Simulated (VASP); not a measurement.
Write the native input for VASP 6.6.1 that does the following.

```yaml
Task: single point
Functional: LDA
Potentials_or_basis: VASP PAW LDA potentials, release 64 (Rh_pv)
Cutoff: 520 eV
k_mesh: 22 × 22 × 22
Occupations: gaussian, width 0.15 eV
Spin: collinear spin, ferromagnetic start
Starting_moments: "[0.5] μB"
Fixed_moment: 0.5 μB
Dipole_correction: no
Further_INCAR_settings: ALGO = Fast; EDIFF = 1e-06; NBANDS = 18
```

The structure of Rh lies in POSCAR:

```
Rh
1.0
    0.0000000000      1.9493094202      1.9493094202
    1.9493094202      0.0000000000      1.9493094202
    1.9493094202      1.9493094202      0.0000000000
Rh
1
Direct
    0.0000000000      0.0000000000      0.0000000000
```

One way to write it, as run:

INCAR

```
PREC     = Accurate       # precision mode
ENCUT    = 520            # plane-wave cutoff, eV
EDIFF    = 1E-6           # SCF threshold, eV
ISMEAR   = 0              # smearing method
SIGMA    = 0.15           # smearing width, eV
LREAL    = F              # projectors in reciprocal space
LASPH    = T              # aspherical terms in the spheres
NELM     = 150            # most SCF steps
ALGO     = Fast           # electronic algorithm
ISIF     = 2              # what is computed and relaxed
LWAVE    = F              # write WAVECAR
LCHARG   = F              # write CHGCAR
ISPIN    = 2              # spin polarisation
MAGMOM   = 0.5            # initial moments
LORBIT   = 11             # projections on sites
NUPDOWN  = 0.5            # fixed moment
LMAXMIX  = 4              # l up to which the mixer works
GGA      = CA             # functional
NBANDS   = 18             # bands
```

KPOINTS

```
regular mesh
0
Gamma
  22 22 22
```

Potentials or basis: VASP PAW LDA potentials, release 64 (Rh_pv).

The run is started by

```console
$ cat potpaw_LDA.64/Rh_pv/POTCAR > POTCAR
$ mpirun -np 1 vasp_std > vasp.out
```

It gave:

```json
{"Pressure": "-24.6 GPa", "Net moment": "0.50 μB per cell", "Site moments": "Rh +0.49 μB", "Valence electrons inside the program's atomic spheres": "Rh 13.66"}
```

Caveat: the cell stands under tension; the total moment is fixed, so each spin has its own Fermi level and the state may be an excited one.

Run time: 52 s on 1 thread of Intel(R) Xeon(R) 6975P-C (Granite Rapids), with other jobs on the host, peak memory 0.23 GiB.
